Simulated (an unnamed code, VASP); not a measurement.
## RbCl: VASP beside the unnamed code

```
Rb Cl
1.0
     0.00000    3.30573    3.30573
     3.30573    0.00000    3.30573
     3.30573    3.30573    0.00000
Rb Cl
1 1
Direct
  0.00000 0.00000 0.00000
  0.50000 0.50000 0.50000
```

Alike in both runs: task single point; functional LDA; k mesh 6 × 6 × 6; no spin polarisation.

|  | VASP | unnamed code |
| --- | --- | --- |
| version | VASP 6.6.1 | unnamed code |
| potentials or method | VASP PAW LDA potentials, release 64 (Rb_sv, Cl) | plane waves, PAW |
| plane-wave cutoff (eV) | 500 | 420 |
| occupations | gaussian, width 0.01 eV | fixed |
| valence electrons in the cell | 16 | 16 |

|  | VASP | unnamed code | unnamed code less VASP |
| --- | --- | --- | --- |
| gap on the k mesh at the Fermi level (eV) | 4.52 | 4.51 | -0.007 |

LDA's correlation is that of Perdew and Zunger in VASP and of Perdew and Wang (1992) in the unnamed code.

Run times:

- unnamed code: 4.1 s of wall time on 4 threads of an Arm Neoverse V1, started by `dft run input.yaml --threads 4 --pin off --max-ram 3686MiB --backend cpu --events-out ev --progress --plain --runs-dir out`.

Each time is that of a single run on a shared host, so it is rough. A run may also have computed things that aren't shown. The unnamed code was a development build.
